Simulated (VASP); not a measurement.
Write the native input for VASP 6.6.1 that does the following.

```yaml
Task: relaxation of shape and atoms at fixed volume
Functional: r2SCAN
Potentials_or_basis: VASP PAW PBE potentials, release 64 (Hg, Te)
Cutoff: 600 eV
k_mesh: 6 × 6 × 4
Occupations: gaussian, width 0.02 eV
Spin: no spin polarisation
Dipole_correction: no
Further_INCAR_settings: ALGO = Normal; EDIFF = 1e-06; IBRION = 2; EDIFFG = -0.01; NSW = 50; ISIF = 4
```

Crystal: HgTe.

```
Hg Te
1.0
     4.62780    0.00000    0.00000
    -2.31390    4.00780    0.00000
     0.00000    0.00000   10.28115
Hg Te
3 3
Direct
  0.30897 0.30897 0.00000
  0.00000 0.69103 0.66667
  0.69103 0.00000 0.33333
  0.48891 0.48891 0.50000
  0.00000 0.51109 0.16667
  0.51109 0.00000 0.83333
```

This cell differs from its parent crystal: volume scaled by 0.97.

The input as run:

POSCAR

```
HgTe
1.0
    4.6278045028      0.0000000000      0.0000000000
   -2.3139022514      4.0077962631      0.0000000000
    0.0000000000      0.0000000000     10.2811507680
Hg Te
3 3
Direct
    0.3089662297      0.3089662297      0.0000000000
    0.0000000000      0.6910337703      0.6666666667
    0.6910337703      0.0000000000      0.3333333333
    0.4889075372      0.4889075372      0.5000000000
    0.0000000000      0.5110924628      0.1666666667
    0.5110924628      0.0000000000      0.8333333333
```

INCAR.step1

```
  PREC = Accurate
  ENCUT = 600
  ISMEAR = 0
  SIGMA = 0.02
  LREAL = False
  LASPH = True
  NELM = 100
  GGA = PE
  ALGO = Normal
  EDIFF = 1E-4
  LWAVE = True
  LCHARG = False
```

INCAR.step2

```
  PREC = Accurate
  ENCUT = 600
  EDIFF = 1E-6
  ISMEAR = 0
  SIGMA = 0.02
  LREAL = False
  LASPH = True
  NELM = 100
  ALGO = Normal
  ISIF = 4
  LWAVE = False
  LCHARG = False
  METAGGA = R2SCAN
  LMIXTAU = True
  IBRION = 2
  NSW = 50
  EDIFFG = -0.01
  ISTART = 1
```

KPOINTS

```
regular mesh
0
Gamma
  6 6 4
```

Potentials or basis: VASP PAW PBE potentials, release 64 (Hg, Te).

The run is started by

```console
$ cat potpaw_PBE.64/Hg/POTCAR potpaw_PBE.64/Te/POTCAR > POTCAR
$ cp INCAR.step1 INCAR
$ mpirun -np 1 vasp_std > vasp.out
$ cp INCAR.step2 INCAR
$ mpirun -np 1 vasp_std > vasp.out
```

It gave:

The energy gained by relaxing is 4.0 meV/atom, the ionic steps are 8 and the pressure after relaxing is 0.5 GPa. The largest force after relaxing is 0.009 eV/Å and the band gap on the k mesh is 0.72 eV, indirect (least direct gap 0.93 eV).

Caveat: the PAW data sets were made with another functional, which shifts forces and pressure a little; spin-orbit coupling is left out, which moves the levels of the heavy elements.

Run time: 37 min on 1 thread of Intel(R) Xeon(R) Platinum 8488C (Sapphire Rapids), with other jobs on the host, peak memory 0.48 GiB.
